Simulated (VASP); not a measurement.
# Ge (P-1) in VASP: single point with PBE-based screened hybrid with 25 % exact exchange

Aim: the single point of Ge with PBE-based screened hybrid with 25 % exact exchange.

Everything below comes from runs of VASP 6.6.1. Logs are shortened: lines on timing, memory, paths and dates and some standing lists are left out, and cuts for length are marked.

### 1 The cell of the first run

The typed cell holds 2 atoms: a = 2.968 Å, b = 2.968 Å, c = 4.197 Å, α = 90.00°, β = 90.00°, γ = 90.00°.

### 2 Single point, PBE-based screened hybrid with 25 % exact exchange

POSCAR reads:

```
Ge
1.0
    0.0000000000     -2.0983605200     -2.0983605200
    0.0000000000      2.0983605200     -2.0983605200
    4.1967210500      0.0000000000      0.0000000000
Ge
2
Direct
    0.5554013700      0.4948906800      0.5484903900
    0.9445986300      0.0051093200      0.9515096100
```

INCAR.step1 reads:

```
ALGO = Normal ; EDIFF = 1E-5
ENCUT = 520 ; GGA = PE
ISIF = 2 ; ISMEAR = -1
LASPH = T ; LCHARG = F
LREAL = F ; LWAVE = T
NBANDS = 21 ; NELM = 100
PREC = Accurate ; SIGMA = 0.05
```

INCAR.step2 reads:

```
AEXX = 0.25 ; ALGO = Normal
EDIFF = 1E-6 ; ENCUT = 520
GGA = PE ; HFSCREEN = 0.3
ISIF = 2 ; ISMEAR = -1
ISTART = 1 ; LASPH = T
LCHARG = F ; LHFCALC = T
LREAL = F ; LWAVE = F
NBANDS = 21 ; NELM = 100
PREC = Accurate ; PRECFOCK = Normal
SIGMA = 0.05
```

KPOINTS reads:

```
k-points
0
Gamma
  5 5 3
```

Potentials or basis: VASP PAW PBE potentials, release 64 (Ge_d).

On the command line:

```sh
cat potpaw_PBE.64/Ge_d/POTCAR > POTCAR
cp INCAR.step1 INCAR
mpirun -np 1 vasp_std > vasp.out
cp INCAR.step2 INCAR
mpirun -np 1 vasp_std > vasp.out
```

OUTCAR:

```text
AEXX = 0.25
   EDIFF = 1E-6
   ENCUT = 520
   GGA = PE
   HFSCREEN = 0.3
   ISIF = 2
   ISMEAR = -1
   ISTART = 1
   LASPH = T
   LHFCALC = T
   LREAL = F
   NELM = 100
   PREC = Accurate
   PRECFOCK = Normal

 ion  position               nearest neighbor table
   1  0.555  0.495  0.548-   2 2.51   2 2.55   2 2.87   2 2.90
   2  0.945  0.005  0.952-   1 2.51   1 2.55   1 2.87   1 2.90

  LATTYP: Found a simple tetragonal cell.
 ALAT       =     2.9675299061
 C/A-ratio  =     1.4142135657

  Lattice vectors:

 A1 = (   0.0000000000,  -2.0983605200,  -2.0983605200)
 A2 = (   0.0000000000,   2.0983605200,  -2.0983605200)
 A3 = (   4.1967210500,   0.0000000000,   0.0000000000)

Analysis of symmetry for initial positions (statically):
=====================================================================
 Subroutine PRICEL returns:
 Original cell was already a primitive cell.

 Routine SETGRP: Setting up the symmetry group for a
 simple tetragonal supercell.

 Subroutine GETGRP returns: Found  2 space group operations
 (whereof  1 operations were pure point group operations)
 out of a pool of 16 trial point group operations.

The static configuration has the point symmetry C_1 .
 The point group associated with its full space group is S_2 .

Analysis of symmetry for dynamics (positions and initial velocities):
=====================================================================
 Subroutine PRICEL returns:
 Original cell was already a primitive cell.

 Routine SETGRP: Setting up the symmetry group for a
 simple tetragonal supercell.

 Subroutine GETGRP returns: Found  2 space group operations
 (whereof  1 operations were pure point group operations)
 out of a pool of 16 trial point group operations.

The dynamic configuration has the point symmetry C_1 .
 The point group associated with its full space group is S_2 .

 Subroutine INISYM returns: Found  2 space group operations
 (whereof  1 operations are pure point group operations),
 and found     1 'primitive' translations

----------------------------------------------------------------------------------------

                                     Primitive cell

  volume of cell :      36.9573

  direct lattice vectors                    reciprocal lattice vectors
     0.000000000 -2.098360520 -2.098360520     0.000000000 -0.238281265 -0.238281265
     0.000000000  2.098360520 -2.098360520     0.000000000  0.238281265 -0.238281265
     4.196721050  0.000000000  0.000000000     0.238281265  0.000000000  0.000000000

  length of vectors
     2.967529906  2.967529906  4.196721050     0.336980597  0.336980597  0.238281265

  position of ions in fractional coordinates (direct lattice)
     0.555401370  0.494890680  0.548490390
     0.944598630  0.005109320  0.951509610

  ion indices of the primitive-cell ions
   primitive index   ion index
                 1           1
                 2           2

----------------------------------------------------------------------------------------

 KPOINTS: k-points

Automatic generation of k-mesh.
 Grid dimensions read from file:
 generate k-points for:    5    5    3

 Generating k-lattice:

  Cartesian coordinates                     Fractional coordinates (reciprocal lattice)
     0.000000000 -0.047656253 -0.047656253     0.200000000  0.000000000  0.000000000
     0.000000000  0.047656253 -0.047656253     0.000000000  0.200000000  0.000000000
     0.079427088  0.000000000  0.000000000     0.000000000  0.000000000  0.333333333

  Length of vectors
     0.067396119  0.067396119  0.079427088

  Shift w.r.t. Gamma in fractional coordinates (k-lattice)
     0.000000000  0.000000000  0.000000000

 Subroutine IBZKPT returns following result:
 ===========================================

 Found     38 irreducible k-points:

 Following reciprocal coordinates:
            Coordinates               Weight
  0.000000  0.000000  0.000000      1.000000
  0.200000  0.000000  0.000000      2.000000
  0.000000  0.200000  0.000000      2.000000
  0.400000  0.000000  0.000000      2.000000
  0.000000  0.400000  0.000000      2.000000
  0.200000  0.200000  0.000000      2.000000
[... 16 lines left out ...]
  0.200000  0.200000  0.333333      2.000000
 -0.200000  0.200000  0.333333      2.000000
 [... further k-points ...]
   k-points           NKPTS =     38   k-points in BZ     NKDIM =     75   number of bands    NBANDS=     21
   number of dos      NEDOS =    301   number of ions     NIONS =      2
   total plane-waves  NPLWV =  18432
   dimension x,y,z NGX =    24 NGY =   24 NGZ =   32
   dimension x,y,z NGXF=    48 NGYF=   48 NGZF=   64
   ions per type =               2
   NGX,Y,Z   is equivalent  to a cutoff of  13.45, 13.45, 12.68 a.u.
   NGXF,Y,Z  is equivalent  to a cutoff of  26.89, 26.89, 25.35 a.u.
 SYSTEM =  unknown system
   PREC   = accura    normal or accurate (medium, high low for compatibility)
   ISTART =      1    job   : 0-new  1-cont  2-samecut
   ICHARG =      0    charge: 1-file 2-atom 10-const
   ISPIN  =      1    spin polarized calculation?
   LNONCOLLINEAR =      F non collinear calculations
   LSORBIT =      F    spin-orbit coupling
   LASPH  =      T    aspherical Exc in radial PAW
   ENCUT  =  520.0 eV  38.22 Ry    6.18 a.u.   5.52  5.52  7.80*2*pi/ulx,y,z
   NELM   =    100;   NELMIN=  2; NELMDL=  0     # of ELM steps
   EDIFF  = 0.1E-05   stopping-criterion for ELM
   LREAL  =      F    real-space projection
   EDIFFG = 0.1E-04   stopping-criterion for IOM
   NSW    =      0    number of steps for IOM
   IBRION =     -1    ionic relax: 0-MD 1-quasi-New 2-CG
   NFREE  =      0    steps in history (QN), initial steepest desc. (CG)
   ISIF   =      2    stress and relaxation
   ISYM   =      3    0-nonsym 1-usesym 2-fastsym
   POTIM  = 0.5000    time-step for ionic-motion
   TEBEG  =    0.0;   TEEND  =   0.0 temperature during run
   PSTRESS=    0.0 pullay stress
   NELECT =      28.0000    total number of electrons
   NUPDOWN=      -1.0000    fix difference up-down
   EMIN   =  10.00;   EMAX   =-10.00  energy-range for DOS
   EFERMI =   0.00;   METHOD = LEGACY
   ISMEAR =    -1;   SIGMA  =   0.05  broadening in eV -4-tet -1-fermi 0-gaus
   EFERMI_NEDOS =   21; number of points for ismear=-14 and -15
   IALGO  =     38    algorithm
   IMIX   =      1    mixing-type and parameters
     AMIX     =   0.40;   BMIX     =  1.00
     AMIX_MAG =   1.60;   BMIX_MAG =  1.00
  volume/ion in A,a.u.               =      18.48       124.70
  Fermi-wavevector in a.u.,A,eV,Ry     =   1.492430  2.820284 30.304914  2.227348
  Thomas-Fermi vector in A             =   2.604959
   LORBIT       =      0    0 simple, 1 ext, 2 COOP (PROOUT), +10 PAW based schemes
   GGA     = PE    functional components
   LHFCALC =     T    Hartree Fock is set to
   PRECFOCK=normal    Normal, Fast or Accurate (Low or Medium for compatibility)
   ENCUT4O =  -1.0   cutoff for four orbital integrals eV
   NKREDX  =     1    reduce k-point grid by
   NKREDY  =     1    reduce k-point grid by
   NKREDZ  =     1    reduce k-point grid by
   AEXX    =    0.2500 exact exchange contribution
   HFSCREEN=    0.3000 screening length (either q_TF or 0.3 A-1)
   HFSCREENC=   0.3000 screening length for correlation (either q_TF or 0.3 A-1)
   ENCUTFOCK=  -1.0 apply spherical cutoff to Coloumb kernel
   IVDW    =     0    specifies the selected vdW correction
   LEPSILON=     F    determine dielectric tensor
   LRPA    =     F    only Hartree local field effects (RPA)
 non-spin polarized calculation
  energy-cutoff  :      520.00
  volume of cell :       36.96
 maximum number of plane-waves:      1009
 NGX is ok and might be reduce to    24

 number of electron      28.0000008 magnetization

 Free energy of the ion-electron system (eV)
  ---------------------------------------------------
  ext. energy  EPLUGINS =         0.00000000
  ---------------------------------------------------
  free energy    TOTEN  =        -9.41230005 eV

  energy without entropy =       -9.40820194  energy(sigma->0) =       -9.41025099

 E-fermi :   7.3778     XC(G=0):  -9.4585

 val. band max:        6.1691914224   @ k =   0.2000   0.2000   0.0000
 cond. band min:       7.4581121596   @ k =  -0.4000   0.4000   0.3333
 fundamental gap:      1.2889207372
 Fermi energy:         7.3777935789

 k-point     1 :       0.0000    0.0000    0.0000
  band No.  band energies     occupation
      1     -21.1760      2.00000
      2     -21.1459      2.00000
      3     -21.1255      2.00000
      4     -21.1202      2.00000
      5     -21.0363      2.00000
      6     -21.0317      2.00000
[... 13 lines left out ...]
     20      18.4811      0.00000
     21      21.7690      0.00000

 k-point     2 :       0.2000    0.0000    0.0000
  band No.  band energies     occupation
      1     -21.1607      2.00000
      2     -21.1460      2.00000
      3     -21.1171      2.00000
      4     -21.0899      2.00000
      5     -21.0534      2.00000
      6     -21.0261      2.00000
[... 13 lines left out ...]
     20      19.7969      0.00000
     21      21.5276      0.00000

 k-point     3 :       0.0000    0.2000    0.0000
  band No.  band energies     occupation
      1     -21.1582      2.00000
      2     -21.1352      2.00000
      3     -21.1185      2.00000
      4     -21.1038      2.00000
      5     -21.0450      2.00000
      6     -21.0370      2.00000
[... 13 lines left out ...]
     20      19.5438      0.00000
     21      21.7895      0.00000

 k-point     4 :       0.4000    0.0000    0.0000
  band No.  band energies     occupation
      1     -21.1483      2.00000
      2     -21.1385      2.00000
      3     -21.1104      2.00000
      4     -21.0761      2.00000
      5     -21.0480      2.00000
      6     -21.0140      2.00000
[... 13 lines left out ...]
     20      19.5313      0.00000
     21      22.9729      0.00000

 k-point     5 :       0.0000    0.4000    0.0000
  band No.  band energies     occupation
      1     -21.1442      2.00000
      2     -21.1225      2.00000
      3     -21.1213      2.00000
      4     -21.0890      2.00000
      5     -21.0380      2.00000
      6     -21.0235      2.00000
[... 13 lines left out ...]
     20      19.3041      0.00000
     21      23.3907      0.00000

 k-point     6 :       0.2000    0.2000    0.0000
  band No.  band energies     occupation
      1     -21.1661      2.00000
      2     -21.1188      2.00000
      3     -21.1060      2.00000
      4     -21.0847      2.00000
      5     -21.0721      2.00000
      6     -21.0169      2.00000
[... 13 lines left out ...]
     20      18.4453      0.00000
     21      19.9663      0.00000

 k-point     7 :      -0.2000    0.2000    0.0000
  band No.  band energies     occupation
      1     -21.1624      2.00000
      2     -21.1253      2.00000
      3     -21.1042      2.00000
      4     -21.0866      2.00000
      5     -21.0686      2.00000
      6     -21.0202      2.00000
[... 13 lines left out ...]
     20      18.4413      0.00000
     21      20.0176      0.00000
[... 291 lines left out ...]
      1     -21.1450      2.00000
      2     -21.1246      2.00000
      3     -21.1132      2.00000
      4     -21.0851      2.00000
      5     -21.0440      2.00000
      6     -21.0304      2.00000
[... 13 lines left out ...]
     20      20.0170      0.00000
     21      20.3231      0.00000

 k-point    21 :      -0.4000    0.0000    0.3333
  band No.  band energies     occupation
      1     -21.1529      2.00000
      2     -21.1346      2.00000
      3     -21.1184      2.00000
      4     -21.0860      2.00000
      5     -21.0667      2.00000
      6     -21.0207      2.00000
[... 13 lines left out ...]
     20      20.0612      0.00000
     21      20.5049      0.00000

 k-point    22 :       0.0000   -0.4000    0.3333
  band No.  band energies     occupation
      1     -21.1451      2.00000
      2     -21.1236      2.00000
      3     -21.1131      2.00000
      4     -21.0860      2.00000
      5     -21.0439      2.00000
      6     -21.0288      2.00000
[... 13 lines left out ...]
     20      20.0018      0.00000
     21      20.3641      0.00000

 k-point    23 :       0.2000    0.2000    0.3333
  band No.  band energies     occupation
      1     -21.1593      2.00000
      2     -21.1244      2.00000
      3     -21.0964      2.00000
      4     -21.0821      2.00000
      5     -21.0673      2.00000
      6     -21.0207      2.00000
[... 13 lines left out ...]
     20      20.6934      0.00000
     21      21.0789      0.00000

 k-point    24 :      -0.2000    0.2000    0.3333
  band No.  band energies     occupation
      1     -21.1565      2.00000
      2     -21.1252      2.00000
      3     -21.1027      2.00000
      4     -21.0880      2.00000
      5     -21.0633      2.00000
      6     -21.0183      2.00000
[... 13 lines left out ...]
     20      20.9225      0.00000
     21      21.0782      0.00000

 [... further k-points ...]

------------------------ aborting loop because EDIFF is reached ----------------------------------------

  FORCE on cell =-STRESS in cart. coord.  units (eV):
  Direction    XX          YY          ZZ          XY          YZ          ZX
  --------------------------------------------------------------------------------------
  -------------------------------------------------------------------------------------
  Total        1.1237510      1.9948549      1.9122057     -1.0282108     -0.1843994     -0.7983708
  in kB       48.7169803     86.4811768     82.8981588    -44.5751128     -7.9941044    -34.6110621
  external PRESSURE =      72.6987720 kB  Pullay stress =       0.0000000 kB

 VOLUME and BASIS-vectors are now :
 -----------------------------------------------------------------------------
  energy-cutoff  :      520.00
  volume of cell :       36.96
      direct lattice vectors                 reciprocal lattice vectors
     0.000000000 -2.098360520 -2.098360520     0.000000000 -0.238281265 -0.238281265
     0.000000000  2.098360520 -2.098360520     0.000000000  0.238281265 -0.238281265
     4.196721050  0.000000000  0.000000000     0.238281265  0.000000000  0.000000000

 POSITION                                       TOTAL-FORCE (eV/Angst)
 -----------------------------------------------------------------------------------
      2.30186     -0.12697     -2.20389        -1.324934      0.422141      0.330863
      3.99322     -1.97139     -1.99283         1.324934     -0.422141     -0.330863
 -----------------------------------------------------------------------------------
    total drift:                                0.000000      0.000000      0.000000

  FREE ENERGIE OF THE ION-ELECTRON SYSTEM (eV)
  ---------------------------------------------------
  free  energy   TOTEN  =        -9.4123000475 eV

  energy  without entropy=       -9.4082019423  energy(sigma->0) =       -9.41025099
```

Run time: 64 min. Hardware: 1 thread of Oxide Virtual Turin-like, shared host; peak memory 0.24 GiB.

What came out:

| Item | Value |
| --- | --- |
| Free energy | -9.4123 eV |
| Pressure | 7.3 GPa |
| Largest force | 1.429 eV/Å |
| Band gap on the k mesh | zero (bands 14 and 15 overlap by 4.86 eV) |

Forces in eV/Å, atoms in the order of the input:
```
Ge  -1.325  0.422  0.331
Ge   1.325 -0.422 -0.331
```

Levels at points of the mesh, in eV from the Fermi level:
```csv
k point,band 11,band 12,band 13,band 14,band 15,band 16,band 17,band 18
"(0.00, 0.00, 0.00)",-15.68,-6.22,-4.89,2.01,2.44,5.19,6.14,10.00
```

Caveat: the k points lie up to 0.50 Å⁻¹ apart, too coarse for converged energies and pressures of a metal; the PAW data sets were made with another functional, which shifts forces and pressure a little.

The gap in the log of VASP goes by the Fermi energy; the results here count the filled bands.